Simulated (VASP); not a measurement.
Runs of VASP 6.6.1 on Os. Symmetry: P6_3/mmc, No. 194, hexagonal system. The conventional cell has a = 2.739 Å, b = 2.739 Å, c = 4.314 Å, α = 90.00°, β = 90.00°, γ = 120.00°. Os (site symmetry -6m2) has 12 Os at 2.67 to 2.74 Å within 3.5 Å. 

```csv
potentials or basis,k mesh,cutoff (eV),smearing,gap on the mesh (eV),pressure (GPa)
"VASP PAW PBE potentials, release 64 (Os_sv_GW)",14 × 14 × 8,620,fermi-dirac 0.1 eV,none,-0.6
"VASP PAW PBE potentials, release 64 (Os_sv_GW)",22 × 22 × 12,620,fermi-dirac 0.1 eV,none,-0.7
"VASP PAW PBE potentials, release 64 (Os_sv_GW)",11 × 11 × 6,620,fermi-dirac 0.1 eV,none,-0.6
"VASP PAW PBE potentials, release 64 (Os)",7 × 7 × 4,660,fermi-dirac 0.1 eV,none,(a)
"VASP PAW PBE potentials, release 64 (Os_sv_GW)",13 × 13 × 7,620,methfessel-paxton 0.6 eV,none,-0.9
```

Alike in all rows: task single point; level r2SCAN; no spin polarisation; cell as given.

**Question.** Fill in the values left out.

**Answer.** (a) 2.0.

Caveats: some runs use coarse meshes; the PAW data sets were made with another functional, which shifts forces and pressure a little; spin-orbit coupling is left out, which moves the levels of the heavy elements; so wide a smearing shifts energies and pressures (at least some runs).

A k mesh can miss the band edges, and the runs leave out spin-orbit coupling on Os.

A gap of «none» marks levels without a gap at the run's occupations.

The runs don't all hold the same shells in valence.

Cost: 5 timed runs behind this (r2SCAN single point; inputs of 2 atoms) needed 32 s to 6.9 min of wall time each (median 3.7 min), on one MPI rank of various AMD EPYC and Intel Xeon processors. Launch command: `mpirun -np 1 vasp_std > vasp.out`. The hosts were shared, so the times are rough.
